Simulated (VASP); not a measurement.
A run of VASP 6.6.1:

Contents of POSCAR:

```
Te
1.0
    5.4710358333      0.0000000000      0.0000000000
    0.0000000000      8.3693398200      0.0000000000
    0.0000000000      0.0000000000      3.0803180595
Te
4
Direct
    0.8107647500      0.1069269300      0.2361167600
    0.6892352500      0.6069269300      0.7638832400
    0.1892352500      0.8930730700      0.2361167600
    0.3107647500      0.3930730700      0.7638832400
```

File INCAR.step1:

```
PREC     = Accurate       # precision mode
ENCUT    = 550            # plane-wave cutoff, eV
ISMEAR   = 0              # smearing method
SIGMA    = 0.1            # smearing width, eV
LREAL    = F              # projectors in reciprocal space
LASPH    = T              # aspherical terms in the spheres
NELM     = 120            # most SCF steps
GGA      = PE             # functional
ALGO     = Normal         # electronic algorithm
EDIFF    = 1E-5           # SCF threshold, eV
LWAVE    = T              # write WAVECAR
LCHARG   = F              # write CHGCAR
GGA_COMPAT= F            
IBRION   = 2              # ionic algorithm
ISIF     = 3              # what is computed and relaxed
EDIFFG   = -0.005         # ionic threshold
NELMIN   = 4            
NSW      = 100            # ionic steps
KPAR     = 4
```

INCAR.step2

```
PREC     = Accurate       # precision mode
ENCUT    = 550            # plane-wave cutoff, eV
EDIFF    = 1E-7           # SCF threshold, eV
ISMEAR   = 0              # smearing method
SIGMA    = 0.1            # smearing width, eV
LREAL    = F              # projectors in reciprocal space
LASPH    = T              # aspherical terms in the spheres
NELM     = 120            # most SCF steps
ALGO     = Normal         # electronic algorithm
ISIF     = 3              # what is computed and relaxed
LWAVE    = F              # write WAVECAR
LCHARG   = F              # write CHGCAR
METAGGA  = R2SCAN         # meta-GGA
LMIXTAU  = T            
IBRION   = 2              # ionic algorithm
NSW      = 100            # ionic steps
EDIFFG   = -0.01          # ionic threshold
ISTART   = 1            
GGA_COMPAT= F            
NELMIN   = 4            
KPAR     = 4
```

Contents of KPOINTS:

```
Automatic mesh
0
Gamma
  8 6 16
```

Potentials or basis: VASP PAW PBE potentials, release 64 (Te).

Launch:

```bash
$ cat potpaw_PBE.64/Te/POTCAR > POTCAR
$ cp INCAR.step1 INCAR
$ mpirun -np 4 vasp_std > vasp.out
$ cp INCAR.step2 INCAR
$ mpirun -np 4 vasp_std > vasp.out
```

Hardware: 4 MPI ranks on Intel(R) Xeon(R) 6975P-C (Granite Rapids), on a shared host.

Problem. How long does it take, and how much memory?

Solution. Run time: 45 min on 4 MPI ranks on Intel(R) Xeon(R) 6975P-C (Granite Rapids), on a shared host, peak memory 0.53 GiB a rank. Counts: k points 180, ion steps 9.
